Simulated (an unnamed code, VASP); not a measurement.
# Two plane-wave programs on Ba2SrP2

```xyz
10
Lattice="5.1118 -0.0002 0.0001 -2.5561 4.4269 -0.0001 -0.0006 0.0002 15.9386" Properties=species:S:1:pos:R:3 pbc="T T T"
Ba    2.5557    1.4754    2.7750
Ba    2.5554    1.4756   10.7441
Ba   -0.0004    0.0006    7.9515
Ba   -0.0005    0.0003   15.9208
Sr   -0.0003    2.9512    5.2250
Sr   -0.0006    2.9514   13.1943
P     0.0000    2.9513    1.8783
P    -0.0004    2.9512    9.8474
P     2.5555    1.4754    6.0784
P     2.5552    1.4756   14.0477
```

Change from the starting cell: cell x2, atoms moved at random (sigma 0.15 Å) and cell strained at random (1.5 %), then relaxed without symmetry.

Alike in both runs: functional PBE; k mesh 3 × 3 × 1; occupations gaussian, width 0.1 eV; no spin polarisation.

The unnamed code relaxed the structure, and its values are those at the end. VASP's run is a single point on that final structure, the one shown.

|  | VASP | unnamed code |
| --- | --- | --- |
| version | VASP 6.6.1 | unnamed code |
| potentials or method | VASP PAW PBE potentials, release 64 (Ba_sv, Sr_sv, P) | scalar-relativistic, plane waves, PAW |
| plane-wave cutoff (eV) | 520 | 420 |
| valence electrons in the cell | 80 | 80 |

```tsv
	VASP	unnamed code	unnamed code less VASP
gap on the k mesh at the Fermi level (eV)	1.32	1.31	-0.004
least direct gap on the mesh (eV)	1.32	1.31	-0.004
pressure (GPa)	0.4	0.0	-0.39
rms of the force components (eV/Å)	0.010	0.006	-0.0048
```

The functional is the same, so the differences come from potentials, cutoffs and numerics.

The k mesh is coarse, so the values compare programs but aren't converged. Spin-orbit coupling is off throughout.

How long it took:

- unnamed code: 27 s of wall time on 1 thread of an AMD EPYC 9R45 (Zen 5), started by `dft run input.yaml --threads 1 --pin off --max-ram 2560MiB --backend cpu --events-out ev --progress --plain --runs-dir out`.

Each time is that of a single run on a shared host, so it is rough. The unnamed code's time covers its whole relaxation, of 7 steps. The unnamed code was a development build. These times show the scale of the cost.
